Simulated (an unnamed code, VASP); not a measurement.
## AlFe3B in VASP and in the unnamed code

```xyz
5
Lattice="3.1860 0.0000 0.0000 0.0000 3.1860 0.0000 0.0000 0.0000 6.4066" Properties=species:S:1:pos:R:3 pbc="T T T"
Al    1.5930    1.5930    3.3691
Fe    1.5930    1.5930    5.7961
Fe    1.5930    0.0000    1.3624
Fe    0.0000    1.5930    1.3624
B     0.0000    0.0000   -0.1421
```

Alike in both runs: functional PBE; k mesh 6 × 6 × 4; occupations gaussian, width 0.1 eV; collinear spin.

The unnamed code relaxed the structure, and its values are those at the end. VASP's run is a single point on that final structure, the one shown.

|  | VASP | unnamed code |
| --- | --- | --- |
| version | VASP 6.6.1 | unnamed code |
| potentials or method | VASP PAW PBE potentials, release 64 (Al, Fe, B) | scalar-relativistic, plane waves, PAW |
| plane-wave cutoff (eV) | 520 | 420 |
| valence electrons in the cell | 30 | 54 |

|  | VASP | unnamed code | unnamed code less VASP |
| --- | --- | --- | --- |
| gap on the k mesh at the Fermi level (eV) | none | none | - |
| pressure (GPa) | 0.0 | 0.1 | +0.12 |
| rms of the force components (eV/Å) | 0.011 | 0.002 | -0.0089 |
| net moment per atom (μB) | 1.13 | 1.13 | +0.001 |
| size of the moment on the site where the two differ most (μB) | 1.91 | 1.87 | -0.043 |

Site moments also hang on the region over which each program counts them. A gap of «none» marks a metal or a gap that the smearing closes. VASP's potentials hold 30 valence electrons a cell and the unnamed code's 54, so a difference there can come from the potentials and not from the codes.

Cost of the runs:

- unnamed code: 15 min of wall time on 1 thread of an AMD EPYC (Zen 3), started by `dft run input.yaml --threads 1 --pin off --max-ram 2560MiB --backend cpu --events-out ev --progress --plain --runs-dir out`.

Each run was timed once on a shared host, so it is rough. The unnamed code's time covers its whole relaxation, of 22 steps. The unnamed code was a development build. These times show the scale of the cost.
